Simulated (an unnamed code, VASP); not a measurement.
LaH: VASP beside the unnamed code

```
La H
1.0
     3.26053    0.00000    0.00000
     0.00000    3.26053    0.00000
     0.00000    0.00000    3.26014
La H
1 1
Direct
  0.00000 0.00000 0.00000
  0.50000 0.50000 0.50000
```

Change from the starting cell: species swapped into the MnNi type (P4/mmm, No. 123).

Alike in both runs: functional PBE; k mesh 6 × 6 × 6; occupations gaussian, width 0.2 eV; no spin polarisation.

The unnamed code relaxed the structure, and its values are those at the end. VASP's run is a single point on that final structure, the one shown.

|  | VASP | unnamed code |
| --- | --- | --- |
| version | VASP 6.6.1 | unnamed code |
| potentials or method | VASP PAW PBE potentials, release 64 (La, H), cutoff 500 eV | scalar-relativistic, plane waves, PAW |
| valence electrons in the cell | 12 | 12 |

```csv
,VASP,unnamed code,unnamed code less VASP
gap on the k mesh at the Fermi level (eV),none,none,-
pressure (GPa),-0.1,-0.1,+0.04
```

A gap of «none» marks a metal or a gap that the smearing closes. The functional is the same, so the differences come from potentials, cutoffs and numerics.

Neither program's run includes spin-orbit coupling.

How long it took:

- unnamed code: 6.7 s of wall time on 1 thread of an Arm Neoverse V1, started by `dft run input.yaml --threads 1 --pin off --max-ram 2560MiB --backend cpu --events-out ev --progress --plain --runs-dir out`.

Each run was timed once on a host shared with other jobs, which can slow it. The unnamed code's time covers its whole relaxation, of 5 steps. The unnamed code was a development build. These times show the scale of the cost.
